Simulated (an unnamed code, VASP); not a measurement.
Two plane-wave programs on BaTiO3

Contents of INCAR:

```
PREC = Accurate
ENCUT = 1340
EDIFF = 1E-6
ISMEAR = 0
SIGMA = 0.05
LREAL = F
LASPH = T
NELM = 200
ALGO = Normal
ISIF = 2
LWAVE = F
LCHARG = T
LMAXMIX = 4
LDAU = T
LDAUTYPE = 2
LDAUL = -1 2 -1
LDAUU = 0 4 0
LDAUJ = 0 0 0
LDAUPRINT = 1
GGA = PE
LELF = T
LVHAR = T
NBANDS = 28
GGA_COMPAT = F
```

KPOINTS

```
Automatic mesh
0
Gamma
  6 6 6
```

Contents of POSCAR:

```
BaTiO3
1.0
    2.8603720851      1.6514365933      2.4164351857
   -2.8603720851      1.6514365933      2.4164351857
    0.0000000000     -3.3028731867      2.4164351856
Ba Ti O
1 1 3
Direct
    0.0026800181      0.0026800181      0.0026800181
    0.5127992509      0.5127992509      0.5127992509
    0.4903227049      0.4903227049      0.9825753212
    0.4903227049      0.9825753212      0.4903227049
    0.9825753212      0.4903227049      0.4903227049
```

Input for the unnamed code:

```yaml
crystal:
  lattice:
    - [2.8603720851, 1.6514365933, 2.4164351857]
    - [-2.8603720851, 1.6514365933, 2.4164351857]
    - [0.0, -3.3028731867, 2.4164351856]
  atoms:
    - { symbol: Ba, position: [0.0026800181, 0.0026800181, 0.0026800181] }
    - { symbol: Ti, position: [0.5127992509, 0.5127992509, 0.5127992509] }
    - { symbol: O, position: [0.4903227049, 0.4903227049, 0.9825753212] }
    - { symbol: O, position: [0.4903227049, 0.9825753212, 0.4903227049] }
    - { symbol: O, position: [0.9825753212, 0.4903227049, 0.4903227049] }
basis:
  ecutwfc: 420
kpoints:
  mp_grid: { grid: [6, 6, 6] }
hamiltonian:
  xc: pbe
  hubbard: { sites: [{ species: Ti, l: d, u_eff: 4.0 }] }
scf:
  occupations: { method: gaussian, width: 0.05 }
output:
  forces: true
  stress: true
  eigenvalues: true
  write_density: true
  write_potential: true
  elf: true
  volumetric_format: npy
```

Change from the starting cell: strain +0.000 along x and y, +0.030 along z, atoms carried along.

Alike in both runs: task single point; functional PBE; k mesh 6 × 6 × 6; occupations gaussian, width 0.05 eV; no spin polarisation; Hubbard terms Ti d U = 4.0 eV.

|  | VASP | unnamed code |
| --- | --- | --- |
| version | VASP 6.6.1 | unnamed code |
| potentials or method | VASP PAW PBE potentials, release 64 (Ba_sv, Ti_sv, O_h) | scalar-relativistic, plane waves, PAW |
| plane-wave cutoff (eV) | 1340 | 420 |
| valence electrons in the cell | 40 | 40 |

The unnamed code gave:

* gap on the k mesh at the Fermi level (eV): 2.54
* least direct gap on the mesh (eV): 2.90
* pressure (GPa): -4.1
* traceless stress, the component that is largest in VASP (GPa): -3.88
* rms of the force components (eV/Å): 0.126

Estimate VASP's values.

gap on the k mesh at the Fermi level (eV): 2.53; least direct gap on the mesh (eV): 2.89; pressure (GPa): -1.2; traceless stress, the component that is largest in VASP (GPa): -4.25; rms of the force components (eV/Å): 0.093.

The programs project onto different local orbitals, so the same U acts differently, and such runs can settle in different states. Atom by atom the forces differ by 0.214 eV/Å (rms over components).

Neither program's run includes spin-orbit coupling.

How long it took:

- unnamed code: 6.1 s of wall time on 2 threads of an Arm Neoverse V1, started by `dft run input.yaml --threads 2 --pin off --max-ram 5120MiB --backend cpu --events-out ev --progress --plain --runs-dir out`.

Each run was timed once on a host shared with other jobs, which can slow it. A run may also have computed things that aren't shown. The unnamed code was a development build.
